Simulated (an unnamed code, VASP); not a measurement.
One calculation of K, two programs

The input INCAR:

```
PREC     = Accurate       # precision mode
ENCUT    = 500            # plane-wave cutoff, eV
EDIFF    = 1E-7           # SCF threshold, eV
ISMEAR   = 0              # smearing method
SIGMA    = 0.1            # smearing width, eV
LREAL    = F              # projectors in reciprocal space
LASPH    = T              # aspherical terms in the spheres
NELM     = 120            # most SCF steps
ALGO     = Normal         # electronic algorithm
ISIF     = 3              # what is computed and relaxed
LWAVE    = F              # write WAVECAR
LCHARG   = F              # write CHGCAR
GGA      = PE             # functional
IBRION   = 2              # ionic algorithm
NSW      = 80             # ionic steps
EDIFFG   = -0.05          # ionic threshold
GGA_COMPAT= F            
NELMIN   = 4
```

KPOINTS

```
Automatic mesh
0
Gamma
  6 6 6
```

The input POSCAR:

```
K
1.0
    0.0000000000      2.6226778832      2.6226778832
    2.6226778832      0.0000000000      2.6226778832
    2.6226778832      2.6226778832      0.0000000000
K
1
Direct
    0.0000000000      0.0000000000      0.0000000000
```

Input for the unnamed code:

```yaml
crystal:
  lattice:
    - [0.0, 2.6226778832, 2.6226778832]
    - [2.6226778832, 0.0, 2.6226778832]
    - [2.6226778832, 2.6226778832, 0.0]
  atoms:
    - { symbol: K, position: [0.0, 0.0, 0.0] }
basis:
  ecutwfc: 420
kpoints:
  mp_grid: { grid: [6, 6, 6] }
hamiltonian:
  xc: pbe
scf:
  occupations: { method: gaussian, width: 0.1 }
output:
  forces: true
  stress: true
  eigenvalues: true
relax:
  adjacent_minimum: "off"
  f_tol: 0.05
  max_steps: 60
  cell: { stress_tol: 0.5 }
```

Alike in both runs: task relaxation of cell and atoms; functional PBE; k mesh 6 × 6 × 6; occupations gaussian, width 0.1 eV; no spin polarisation.

|  | VASP | unnamed code |
| --- | --- | --- |
| version | VASP 6.6.1 | unnamed code |
| potentials or method | VASP PAW PBE potentials, release 64 (K_sv), cutoff 500 eV | scalar-relativistic, plane waves, PAW |
| valence electrons in the cell | 9 | 9 |

|  | VASP | unnamed code | unnamed code less VASP |
| --- | --- | --- | --- |
| gap on the k mesh at the Fermi level, each at its own relaxed structure (eV) | none | none | - |
| relaxed volume (Å³/atom) | 71.53 | 73.44 | +1.918 |
| relaxed cell length with the largest relative difference (Å) | 4.659 | 4.701 | +0.0413 |

A gap of «none» marks a metal or a gap that the smearing closes.

Noted on VASP's run: the volume moved by over 15 %.

How long it took:

|  | unnamed code | VASP |
| --- | --- | --- |
| wall time | 4.8 s | not given |
| run on | 1 thread | 1 core |
| processor | Arm Neoverse V2 | Intel Xeon 8259CL |
| launch command | `dft run input.yaml --threads 1 --pin off --max-ram 2560MiB --backend cpu --events-out ev --progress --plain --runs-dir out` | `mpirun -np 1 vasp_std > vasp.out` |

Each run was timed once on a host shared with other jobs, which can slow it. The unnamed code's time covers its whole relaxation, of 10 steps. The unnamed code was a development build.
